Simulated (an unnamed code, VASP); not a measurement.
# PtSe2 in VASP and in the unnamed code

```
CELL_PARAMETERS angstrom
3.72865 0.00000 0.00000
-1.86433 3.22911 0.00000
0.00000 0.00000 5.27716
ATOMIC_POSITIONS crystal
Pt 0.00000 0.00000 0.00000
Se 0.33333 0.66667 0.24622
Se 0.66667 0.33333 0.75378
```

Alike in both runs: task single point; functional HSE06; k mesh 6 × 6 × 4; occupations fermi-dirac, width 0.02 eV; no spin polarisation.

|  | VASP | unnamed code |
| --- | --- | --- |
| version | VASP 6.6.1 | unnamed code |
| potentials or method | VASP PAW PBE potentials, release 64 (Pt, Se) | plane waves, PAW |
| plane-wave cutoff (eV) | 520 | 420 |
| valence electrons in the cell | 22 | 50 |

```tsv
	VASP	unnamed code	unnamed code less VASP
pressure (GPa)	-0.8	-0.6	+0.20
traceless stress, the component that is largest in VASP (GPa)	0.47	0.40	-0.072
rms of the force components (eV/Å)	0.154	0.149	-0.0047
```

Atom by atom the forces differ by 0.005 eV/Å (rms over components). With one functional, cell and mesh, what is left measures potentials, basis and numerics. VASP's potentials hold 22 valence electrons a cell and the unnamed code's 50, so a difference there can come from the potentials and not from the codes. The unnamed code's warnings: stress exchange threshold loose, stress scf threshold loose.

Neither program's run includes spin-orbit coupling.

Cost of the runs:

- unnamed code: 67 s of wall time on 4 threads of an Arm Neoverse V1, started by `dft run input.yaml --threads 4 --pin off --max-ram 7372MiB --backend cpu --events-out ev --progress --plain --runs-dir out`.

Each time is that of a single run on a shared host, so it is rough. A time includes anything else that the run computed. The unnamed code was a development build. These times show the scale of the cost.
